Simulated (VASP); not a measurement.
Input of a VASP 6.6.1 run:

File INCAR:

```
ALGO     = Fast           # electronic algorithm
EDIFF    = 1E-6           # SCF threshold, eV
EDIFFG   = -0.04          # ionic threshold
ENCUT    = 600            # plane-wave cutoff, eV
GGA      = PE             # functional
IBRION   = 2              # ionic algorithm
ISIF     = 3              # what is computed and relaxed
ISMEAR   = 0              # smearing method
ISYM     = 0            
LASPH    = T              # aspherical terms in the spheres
LCHARG   = F              # write CHGCAR
LREAL    = Auto         
LWAVE    = F              # write WAVECAR
NELM     = 60             # most SCF steps
NSW      = 45             # ionic steps
PREC     = Accurate       # precision mode
SIGMA    = 0.1            # smearing width, eV
```

The input KPOINTS:

```
k-points
0
Gamma
  3 3 3
```

Contents of POSCAR:

```
Ta3Mo
1.0
    6.5992463051     -0.1269668704     -0.1338729860
   -0.1269668704      6.5976715650     -0.1333013360
   -0.1338729860     -0.1333013360      6.5595532805
Mo Ta
4 12
Direct
    0.5078372079      0.0088756222      0.0097668004
    0.7418472008      0.2423192943      0.2417393239
    0.2457117062      0.2451831126      0.7476442562
    0.5059521458      0.5049713049      0.5037269484
    0.9939088129      0.9975360384      0.9952739364
    0.0043804599      0.5007106855      0.0040881514
    0.0100087394      0.0146577252      0.5084080896
    0.2646002756      0.2600448101      0.2595891719
    0.4914291326      0.4864928597      0.9921393235
    0.4953061142      0.0005332267      0.4982759657
    0.9907142909      0.4883477660      0.4919221932
    0.2492258494      0.7458427804      0.2469448272
    0.7527264032      0.7569179944      0.2562820563
    0.7502408473      0.2547339609      0.7533640241
    0.2626484841      0.7599016107      0.7598896678
    0.7355034122      0.7411580051      0.7428001851
```

Potentials or basis: VASP PAW PBE potentials, release 64 (Mo_sv, Ta_pv).

Command:

```bash
$ cat potpaw_PBE.64/Mo_sv/POTCAR potpaw_PBE.64/Ta_pv/POTCAR > POTCAR
$ mpirun -np 1 vasp_std > vasp.out
```

**Question.** Estimate the space group after relaxing (to 0.1 Å).

**Answer.** P4_122 (No. 91).

**Question.** What does it give for the relaxed cell?

**Answer.** a = 6.552 Å, b = 6.552 Å, c = 6.536 Å, α = 90.03°, β = 90.03°, γ = 90.04°.

**Question.** Estimate the band gap on the k mesh.

**Answer.** Zero (bands 94 and 95 overlap by 1.48 eV).

**Question.** Estimate the relaxed volume.

**Answer.** 17.54 Å³/atom.

Final structure:
```xyz
16
Lattice="6.5519 -0.0021 -0.0013 -0.0021 6.5519 -0.0012 -0.0019 -0.0018 6.5363" Properties=species:S:1:pos:R:3 pbc="T T T"
Mo    3.2771    0.0095    0.0048
Mo    4.9066    1.6390    1.6371
Mo    1.6438    1.6399    4.9067
Mo    3.2742    3.2705    3.2717
Ta    0.0014    0.0311    0.0054
Ta   -0.0001    3.2407    0.0040
Ta   -0.0006    0.0400    3.2730
Ta    1.6806    1.6404    1.6392
Ta    3.2757    3.2355    0.0027
Ta    3.2759    0.0444    3.2726
Ta   -0.0019    3.2504    3.2720
Ta    1.6755    4.9162    1.6380
Ta    4.8848    4.9146    1.6365
Ta    4.8696    1.6384    4.9056
Ta    1.6635    4.9161    4.9064
Ta    4.8741    4.9148    4.9052
```

Caveat: spin-orbit coupling is left out, which moves the levels of the heavy elements.

Timing: the PBE cell relaxation behind this (16 atoms in its input) took 2.3 h on one MPI rank of AMD EPYC 9755. The host was shared, so the time is rough.
